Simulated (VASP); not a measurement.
Cd, 8 atoms in the cell. Symmetry: Pm-3n, No. 223, cubic system. The conventional cell has a = 5.795 Å, b = 5.795 Å, c = 5.795 Å, α = 90.00°, β = 90.00°, γ = 90.00°. Within 4.3 Å of Cd (site symmetry m-3) lie 12 Cd at 3.24 Å. Within 3.8 Å of Cd (site symmetry -4m2) lie 14 Cd at 2.90 to 3.55 Å. 

* Program: VASP 6.6.1
* Task: single point
* Functional: revPBE
* Potentials or basis: VASP PAW PBE potentials, release 64 (Cd)
* Cutoff: 520 eV
* k mesh: 6 × 6 × 6
* Occupations: fermi-dirac, width 0.1 eV
* Spin: no spin polarisation
* Dipole correction: no
* Further INCAR settings: ALGO = Normal; EDIFF = 1e-06; NBANDS = 58

Potentials or basis: VASP PAW PBE potentials, release 64 (Cd).

Run with:

```console
$ cat potpaw_PBE.64/Cd/POTCAR > POTCAR
$ mpirun -np 1 vasp_std > vasp.out
```

Hardware: 1 thread of Intel(R) Xeon(R) 6975P-C (Granite Rapids) (shared host).

Problem. Estimate the wall time of this run.

Solution. It took 93 s on 1 thread of Intel(R) Xeon(R) 6975P-C (Granite Rapids), on a shared host, peak memory 0.41 GiB. Counts: scf iterations 11, k points 20.
